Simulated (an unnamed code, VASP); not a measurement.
# Two plane-wave programs on AlNi

```
CELL_PARAMETERS angstrom
2.07665 -2.07661 0.00000
2.07665 2.07661 0.00000
0.00000 0.00000 3.05510
ATOMIC_POSITIONS crystal
Al 0.00000 0.00000 0.00000
Ni 0.50000 0.50000 0.50000
```

Alike in both runs: task single point; functional PBE; k mesh 16 × 16 × 16; occupations gaussian, width 0.15 eV; no spin polarisation.

|  | VASP | unnamed code |
| --- | --- | --- |
| version | VASP 6.6.1 | unnamed code |
| potentials or method | VASP PAW PBE potentials, release 64 (Al, Ni) | scalar-relativistic, plane waves, PAW |
| plane-wave cutoff (eV) | 520 | 520 |
| valence electrons in the cell | 13 | 21 |

The unnamed code gave:

| Quantity | Value |
| --- | --- |
| gap on the k mesh at the Fermi level (eV) | none |
| pressure (GPa) | -11.1 |
| traceless stress, the component that is largest in VASP (GPa) | -1.26 |

Estimate VASP's values.

gap on the k mesh at the Fermi level (eV): none; pressure (GPa): -11.3; traceless stress, the component that is largest in VASP (GPa): -1.29.

A gap of «none» marks a metal or a gap that the smearing closes. VASP's potentials hold 13 valence electrons a cell and the unnamed code's 21, so a difference there can come from the potentials and not from the codes. The unnamed code's warnings: near symmetry operations not taken.

Cost of the runs:

|  | VASP | unnamed code |
| --- | --- | --- |
| wall time | not given | 19 s |
| run on | 1 core | 2 threads |
| processor | Intel Xeon 6975P-C | Arm Neoverse N1 |
| launch command | `mpirun -np 1 vasp_std > vasp.out` | `dft run input.yaml --threads 2 --pin off --max-ram 4096MiB --backend cpu --events-out ev --progress --plain --runs-dir out` |

Each time is that of a single run on a shared host, so it is rough. A run may also have computed things that aren't shown. The unnamed code was a development build. These times show the scale of the cost.
